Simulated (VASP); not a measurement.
Here is a VASP 6.6.1 calculation.

File INCAR:

```
PREC = Accurate ; ENCUT = 500
EDIFF = 1E-6 ; ISMEAR = 0
SIGMA = 0.05 ; LREAL = False
LASPH = True ; NELM = 120
ALGO = Normal ; ISIF = 2
LWAVE = False ; LCHARG = False
GGA = PE ; NBANDS = 8
GGA_COMPAT = False
```

KPOINTS

```
regular mesh
0
Gamma
  16 16 16
```

The input POSCAR:

```
Sb
1.0
    1.8962471251      1.8962471251      1.8962471251
   -1.8962471251      1.8962471251      1.8962471251
   -1.8962471251     -1.8962471251      1.8962471251
Sb
1
Direct
    0.0000000000      0.0000000000      0.0000000000
```

Potentials or basis: VASP PAW PBE potentials, release 64 (Sb).

Launch:

```console
$ cat potpaw_PBE.64/Sb/POTCAR > POTCAR
$ mpirun -np 1 vasp_std > vasp.out
```

(1) Predict the band gap on the k mesh.

(2) Predict the pressure.

Answers

(1) zero (an odd number of electrons rules out a gap without spin polarisation).

(2) -0.1 GPa.

Caveat: spin-orbit coupling is left out, which moves the levels of the heavy elements; an odd number of electrons without spin polarisation forces a metal; a magnetic or distorted state may lie lower.

Cost: the PBE single point behind this took 27 s (wall time) on one MPI rank of Intel Xeon 8481C. The host was shared with other jobs, which can slow a run.
